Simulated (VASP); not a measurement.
# GaN (P6_3mc) in VASP: a series of runs

Runs on GaN. Level: PBE. Tasks: single point.

Everything below comes from runs of VASP 6.6.1. Logs are shortened: lines on timing, memory, paths and dates and some standing lists are left out, and cuts for length are marked.

### Step 1. The cell of the first run

The structure is hexagonal, space group P6_3mc (No. 186). Conventional cell: a = 3.218 Å, b = 3.218 Å, c = 5.243 Å, α = 90.00°, β = 90.00°, γ = 120.00°. Within 2.6 Å of Ga (site symmetry 3m) lie 4 N at 1.97 to 1.98 Å. Within 2.6 Å of N (site symmetry 3m) lie 4 Ga at 1.97 to 1.98 Å.

### Step 2. Single point, PBE

Input file INCAR:

```
SYSTEM = GaN
  PREC = Accurate
  ENCUT = 600
  EDIFF = 1E-6
  ISMEAR = 0
  SIGMA = 0.02
  LREAL = .False.
  LASPH = .True.
  NELM = 120
  ALGO = Normal
  ISIF = 2
  LWAVE = .False.
  LCHARG = .False.
  GGA = PE
  NBANDS = 26
  GGA_COMPAT = .False.
```

Input file KPOINTS:

```
Automatic mesh
0
Gamma
  12 12 6
  0 0 0
```

Input file POSCAR:

```
GaN
1.0
    3.2183650295      0.0000000000      0.0000000000
   -1.6091825148      2.7871858742      0.0000000000
    0.0000000000      0.0000000000      5.2431431168
Ga N
2 2
Direct
    0.3333333333      0.6666666667      0.0006367346
    0.6666666667      0.3333333333      0.5006367346
    0.3333333333      0.6666666667      0.3773632654
    0.6666666667      0.3333333333      0.8773632654
```

Potentials or basis: VASP PAW PBE potentials, release 64 (Ga_d, N).

Command:

```
cat potpaw_PBE.64/Ga_d/POTCAR potpaw_PBE.64/N/POTCAR > POTCAR
mpirun -np 1 vasp_std > vasp.out
```

OUTCAR:

```text
SYSTEM = GaN
   PREC = Accurate
   ENCUT = 600
   EDIFF = 1E-6
   ISMEAR = 0
   LREAL = .False.
   LASPH = .True.
   NELM = 120
   ISIF = 2
   GGA = PE

 ion  position               nearest neighbor table
   1  0.333  0.667  0.001-   4 1.97   4 1.97   4 1.97   3 1.98
   2  0.667  0.333  0.501-   3 1.97   3 1.97   3 1.97   4 1.98
   3  0.333  0.667  0.377-   2 1.97   2 1.97   2 1.97   1 1.98
   4  0.667  0.333  0.877-   1 1.97   1 1.97   1 1.97   2 1.98

  LATTYP: Found a hexagonal cell.
 ALAT       =     3.2183650295
 C/A-ratio  =     1.6291325157

  Lattice vectors:

 A1 = (   3.2183650295,   0.0000000000,   0.0000000000)
 A2 = (  -1.6091825148,   2.7871858742,   0.0000000000)
 A3 = (   0.0000000000,   0.0000000000,   5.2431431168)

Analysis of symmetry for initial positions (statically):
=====================================================================
 Subroutine PRICEL returns:
 Original cell was already a primitive cell.

 Routine SETGRP: Setting up the symmetry group for a
 hexagonal supercell.

 Subroutine GETGRP returns: Found 12 space group operations
 (whereof  6 operations were pure point group operations)
 out of a pool of 24 trial point group operations.

The static configuration has the point symmetry C_3v.
 The point group associated with its full space group is C_6v.

Analysis of symmetry for dynamics (positions and initial velocities):
=====================================================================
 Subroutine PRICEL returns:
 Original cell was already a primitive cell.

 Routine SETGRP: Setting up the symmetry group for a
 hexagonal supercell.

 Subroutine GETGRP returns: Found 12 space group operations
 (whereof  6 operations were pure point group operations)
 out of a pool of 24 trial point group operations.

The dynamic configuration has the point symmetry C_3v.
 The point group associated with its full space group is C_6v.

 Subroutine INISYM returns: Found 12 space group operations
 (whereof  6 operations are pure point group operations),
 and found     1 'primitive' translations

----------------------------------------------------------------------------------------

                                     Primitive cell

  volume of cell :      47.0319

  direct lattice vectors                    reciprocal lattice vectors
     3.218365030  0.000000000  0.000000000     0.310716774  0.179392413  0.000000000
    -1.609182515  2.787185874  0.000000000     0.000000000  0.358784826  0.000000000
     0.000000000  0.000000000  5.243143117     0.000000000  0.000000000  0.190725292

  length of vectors
     3.218365030  3.218365030  5.243143117     0.358784826  0.358784826  0.190725292

  position of ions in fractional coordinates (direct lattice)
     0.333333333  0.666666667  0.000636735
     0.666666667  0.333333333  0.500636735
     0.333333333  0.666666667  0.377363265
     0.666666667  0.333333333  0.877363265

  ion indices of the primitive-cell ions
   primitive index   ion index
                 1           1
                 2           2
                 3           3
                 4           4

----------------------------------------------------------------------------------------

 KPOINTS: Automatic mesh

Automatic generation of k-mesh.
 Grid dimensions read from file:
 generate k-points for:   12   12    6

 Generating k-lattice:

  Cartesian coordinates                     Fractional coordinates (reciprocal lattice)
     0.025893065  0.014949368  0.000000000     0.083333333 -0.000000000  0.000000000
     0.000000000  0.029898736  0.000000000     0.000000000  0.083333333  0.000000000
     0.000000000  0.000000000  0.031787549     0.000000000  0.000000000  0.166666667

  Length of vectors
     0.029898736  0.029898736  0.031787549

  Shift w.r.t. Gamma in fractional coordinates (k-lattice)
     0.000000000  0.000000000  0.000000000

 Subroutine IBZKPT returns following result:
 ===========================================

 Found     76 irreducible k-points:

 Following reciprocal coordinates:
            Coordinates               Weight
  0.000000  0.000000  0.000000      1.000000
  0.083333  0.000000  0.000000      6.000000
  0.166667  0.000000  0.000000      6.000000
  0.250000  0.000000  0.000000      6.000000
  0.333333  0.000000  0.000000      6.000000
  0.416667  0.000000  0.000000      6.000000
[... 16 lines left out ...]
  0.250000  0.000000  0.166667     12.000000
  0.333333  0.000000  0.166667     12.000000
 [... further k-points ...]
   k-points           NKPTS =     76   k-points in BZ     NKDIM =     76   number of bands    NBANDS=     26
   number of dos      NEDOS =    301   number of ions     NIONS =      4
   total plane-waves  NPLWV =  32928
   dimension x,y,z NGX =    28 NGY =   28 NGZ =   42
   dimension x,y,z NGXF=    56 NGYF=   56 NGZF=   84
   ions per type =               2   2
   NGX,Y,Z   is equivalent  to a cutoff of  14.46, 14.46, 13.32 a.u.
   NGXF,Y,Z  is equivalent  to a cutoff of  28.93, 28.93, 26.63 a.u.
 SYSTEM =  GaN
   PREC   = accura    normal or accurate (medium, high low for compatibility)
   ISTART =      0    job   : 0-new  1-cont  2-samecut
   ICHARG =      2    charge: 1-file 2-atom 10-const
   ISPIN  =      1    spin polarized calculation?
   LNONCOLLINEAR =      F non collinear calculations
   LSORBIT =      F    spin-orbit coupling
   LASPH  =      T    aspherical Exc in radial PAW
   ENCUT  =  600.0 eV  44.10 Ry    6.64 a.u.   6.43  6.43 10.47*2*pi/ulx,y,z
   NELM   =    120;   NELMIN=  2; NELMDL= -5     # of ELM steps
   EDIFF  = 0.1E-05   stopping-criterion for ELM
   LREAL  =      F    real-space projection
   EDIFFG = 0.1E-04   stopping-criterion for IOM
   NSW    =      0    number of steps for IOM
   IBRION =     -1    ionic relax: 0-MD 1-quasi-New 2-CG
   NFREE  =      0    steps in history (QN), initial steepest desc. (CG)
   ISIF   =      2    stress and relaxation
   ISYM   =      2    0-nonsym 1-usesym 2-fastsym
   POTIM  = 0.5000    time-step for ionic-motion
   TEBEG  =    0.0;   TEEND  =   0.0 temperature during run
   PSTRESS=    0.0 pullay stress
   NELECT =      36.0000    total number of electrons
   NUPDOWN=      -1.0000    fix difference up-down
   EMIN   =  10.00;   EMAX   =-10.00  energy-range for DOS
   EFERMI =   0.00;   METHOD = LEGACY
   ISMEAR =     0;   SIGMA  =   0.02  broadening in eV -4-tet -1-fermi 0-gaus
   EFERMI_NEDOS =   21; number of points for ismear=-14 and -15
   IALGO  =     38    algorithm
   IMIX   =      4    mixing-type and parameters
     AMIX     =   0.40;   BMIX     =  1.00
     AMIX_MAG =   1.60;   BMIX_MAG =  1.00
  volume/ion in A,a.u.               =      11.76        79.35
  Fermi-wavevector in a.u.,A,eV,Ry     =   1.497539  2.829938 30.512721  2.242622
  Thomas-Fermi vector in A             =   2.609413
   LORBIT       =      0    0 simple, 1 ext, 2 COOP (PROOUT), +10 PAW based schemes
   GGA     = PE    functional components
   LHFCALC =     F    Hartree Fock is set to
   AEXX    =    0.0000 exact exchange contribution
   IVDW    =     0    specifies the selected vdW correction
   LEPSILON=     F    determine dielectric tensor
   LRPA    =     F    only Hartree local field effects (RPA)
 non-spin polarized calculation
 Gauss-broadening in eV      SIGMA  =   0.02
  energy-cutoff  :      600.00
  volume of cell :       47.03
 maximum number of plane-waves:      1587
 NGX is ok and might be reduce to    28

 number of electron      36.0000003 magnetization

 Free energy of the ion-electron system (eV)
  ---------------------------------------------------
  ext. energy  EPLUGINS =         0.00000000
  ---------------------------------------------------
  free energy    TOTEN  =       -24.33085410 eV

  energy without entropy =      -24.33085410  energy(sigma->0) =      -24.33085410

 E-fermi :   5.1655     XC(G=0): -11.5152

 val. band max:        5.0087911370   @ k =   0.0000   0.0000   0.0000
 cond. band min:       6.7247496321   @ k =   0.0000   0.0000   0.0000
 fundamental gap:      1.7159584952
 Fermi energy:         5.1654573053

 k-point     1 :       0.0000    0.0000    0.0000
  band No.  band energies     occupation
      1     -10.7273      2.00000
      2      -9.9039      2.00000
      3      -8.4122      2.00000
      4      -8.3978      2.00000
      5      -8.3978      2.00000
      6      -8.3420      2.00000
[... 18 lines left out ...]
     25      16.4967      0.00000
     26      16.4967      0.00000

 k-point     2 :       0.0833    0.0000    0.0000
  band No.  band energies     occupation
      1     -10.6629      2.00000
      2      -9.8882      2.00000
      3      -8.4063      2.00000
      4      -8.3885      2.00000
      5      -8.3741      2.00000
      6      -8.3348      2.00000
[... 18 lines left out ...]
     25      16.1517      0.00000
     26      16.6458      0.00000

 k-point     3 :       0.1667    0.0000    0.0000
  band No.  band energies     occupation
      1     -10.4891      2.00000
      2      -9.8498      2.00000
      3      -8.3840      2.00000
      4      -8.3659      2.00000
      5      -8.3206      2.00000
      6      -8.2951      2.00000
[... 18 lines left out ...]
     25      16.1662      0.00000
     26      16.9982      0.00000

 k-point     4 :       0.2500    0.0000    0.0000
  band No.  band energies     occupation
      1     -10.2640      2.00000
      2      -9.8081      2.00000
      3      -8.3609      2.00000
      4      -8.3436      2.00000
      5      -8.2820      2.00000
      6      -8.2486      2.00000
[... 18 lines left out ...]
     25      16.2717      0.00000
     26      17.4757      0.00000
[... 496 lines left out ...]
      1     -10.4242      2.00000
      2      -9.8667      2.00000
      3      -8.3804      2.00000
      4      -8.3629      2.00000
      5      -8.3250      2.00000
      6      -8.3014      2.00000
[... 18 lines left out ...]
     25      15.7801      0.00000
     26      16.7994      0.00000

 k-point    23 :       0.2500    0.0000    0.1667
  band No.  band energies     occupation
      1     -10.2128      2.00000
      2      -9.8176      2.00000
      3      -8.3610      2.00000
      4      -8.3378      2.00000
      5      -8.2942      2.00000
      6      -8.2553      2.00000
[... 18 lines left out ...]
     25      15.9155      0.00000
     26      17.3065      0.00000

 k-point    24 :       0.3333    0.0000    0.1667
  band No.  band energies     occupation
      1     -10.0309      2.00000
      2      -9.7816      2.00000
      3      -8.3525      2.00000
      4      -8.3232      2.00000
      5      -8.2693      2.00000
      6      -8.2111      2.00000
[... 18 lines left out ...]
     25      16.1695      0.00000
     26      17.8640      0.00000

 [... further k-points ...]

------------------------ aborting loop because EDIFF is reached ----------------------------------------

  FORCE on cell =-STRESS in cart. coord.  units (eV):
  Direction    XX          YY          ZZ          XY          YZ          ZX
  --------------------------------------------------------------------------------------
  -------------------------------------------------------------------------------------
  Total       -0.0034674     -0.0034674      0.0069087      0.0000000      0.0000000      0.0000000
  in kB       -0.1181194     -0.1181194      0.2353516      0.0000000      0.0000000      0.0000000
  external PRESSURE =      -0.0002958 kB  Pullay stress =       0.0000000 kB

 VOLUME and BASIS-vectors are now :
 -----------------------------------------------------------------------------
  energy-cutoff  :      600.00
  volume of cell :       47.03
      direct lattice vectors                 reciprocal lattice vectors
     3.218365030  0.000000000  0.000000000     0.310716774  0.179392413  0.000000000
    -1.609182515  2.787185874  0.000000000     0.000000000  0.358784826  0.000000000
     0.000000000  0.000000000  5.243143117     0.000000000  0.000000000  0.190725292

 POSITION                                       TOTAL-FORCE (eV/Angst)
 -----------------------------------------------------------------------------------
     -0.00000      1.85812      0.00334         0.000000     -0.000000     -0.000181
      1.60918      0.92906      2.62491        -0.000000      0.000000     -0.000181
     -0.00000      1.85812      1.97857        -0.000000      0.000000      0.000181
      1.60918      0.92906      4.60014        -0.000000      0.000000      0.000181
 -----------------------------------------------------------------------------------
    total drift:                                0.000000      0.000001     -0.000291

  FREE ENERGIE OF THE ION-ELECTRON SYSTEM (eV)
  ---------------------------------------------------
  free  energy   TOTEN  =       -24.3308540955 eV

  energy  without entropy=      -24.3308540955  energy(sigma->0) =      -24.33085410
```

Wall time 2.2 min (1 thread of Intel Xeon 8481C, shared host); peak memory 0.24 GiB.

Results:

```yaml
Free_energy: -24.3309 eV
Pressure: 0.0 GPa
Band_gap_on_the_k_mesh: 1.72 eV
```

### Step 3. Single point, PBE

Input file INCAR:

```
PREC = Accurate ; ENCUT = 600
EDIFF = 1E-6 ; ISMEAR = 0
SIGMA = 0.02 ; LREAL = False
LASPH = True ; NELM = 120
ALGO = Normal ; ISIF = 2
LWAVE = False ; LCHARG = True
GGA = PE ; LELF = True
LVHAR = True ; NBANDS = 26
GGA_COMPAT = False
```

Input file KPOINTS:

```
Automatic mesh
0
Gamma
  12 12 6
```

POSCAR is that of step 2.

Potentials or basis: VASP PAW PBE potentials, release 64 (Ga_d, N).

Command:

```
cat potpaw_PBE.64/Ga_d/POTCAR potpaw_PBE.64/N/POTCAR > POTCAR
mpirun -np 1 vasp_std > vasp.out
```

OUTCAR:

```text
PREC = Accurate
   ENCUT = 600
   EDIFF = 1E-6
   ISMEAR = 0
   LREAL = False
   LASPH = True
   NELM = 120
   ISIF = 2
   GGA = PE

 ion  position               nearest neighbor table
   1  0.333  0.667  0.001-   4 1.97   4 1.97   4 1.97   3 1.98
   2  0.667  0.333  0.501-   3 1.97   3 1.97   3 1.97   4 1.98
   3  0.333  0.667  0.377-   2 1.97   2 1.97   2 1.97   1 1.98
   4  0.667  0.333  0.877-   1 1.97   1 1.97   1 1.97   2 1.98

  LATTYP: Found a hexagonal cell.
[... 897 lines left out ...]
  FORCE on cell =-STRESS in cart. coord.  units (eV):
  Direction    XX          YY          ZZ          XY          YZ          ZX
  --------------------------------------------------------------------------------------
  -------------------------------------------------------------------------------------
  Total       -0.0034674     -0.0034674      0.0069087      0.0000000      0.0000000      0.0000000
  in kB       -0.1181194     -0.1181194      0.2353516      0.0000000      0.0000000      0.0000000
  external PRESSURE =      -0.0002958 kB  Pullay stress =       0.0000000 kB

 VOLUME and BASIS-vectors are now :
 -----------------------------------------------------------------------------
  energy-cutoff  :      600.00
  volume of cell :       47.03
      direct lattice vectors                 reciprocal lattice vectors
     3.218365030  0.000000000  0.000000000     0.310716774  0.179392413  0.000000000
    -1.609182515  2.787185874  0.000000000     0.000000000  0.358784826  0.000000000
     0.000000000  0.000000000  5.243143117     0.000000000  0.000000000  0.190725292

 POSITION                                       TOTAL-FORCE (eV/Angst)
 -----------------------------------------------------------------------------------
     -0.00000      1.85812      0.00334         0.000000     -0.000000     -0.000181
      1.60918      0.92906      2.62491        -0.000000      0.000000     -0.000181
     -0.00000      1.85812      1.97857        -0.000000      0.000000      0.000181
      1.60918      0.92906      4.60014        -0.000000      0.000000      0.000181
 -----------------------------------------------------------------------------------
    total drift:                                0.000000      0.000001     -0.000291

  FREE ENERGIE OF THE ION-ELECTRON SYSTEM (eV)
  ---------------------------------------------------
  free  energy   TOTEN  =       -24.3308540955 eV

  energy  without entropy=      -24.3308540955  energy(sigma->0) =      -24.33085410
```

stdout:

```text
POSCAR found type information on POSCAR GaN
 POSCAR found :  2 types and       4 ions
 scaLAPACK will be used
 LDA part: xc-table for (Slater+PW92), standard interpolation
 POSCAR, INCAR and KPOINTS ok, starting setup
 FFT: planning ... GRIDC
 FFT: planning ... GRID_SOFT
 FFT: planning ... GRID
 WAVECAR not read
 entering main loop
```

It took 1.9 min on 1 thread of Intel Xeon 8481C, shared host; peak memory 0.24 GiB.

Results:

| Item | Value |
| --- | --- |
| Free energy | -24.3309 eV |
| Pressure | 0.0 GPa |
| Band gap on the k mesh | 1.72 eV |
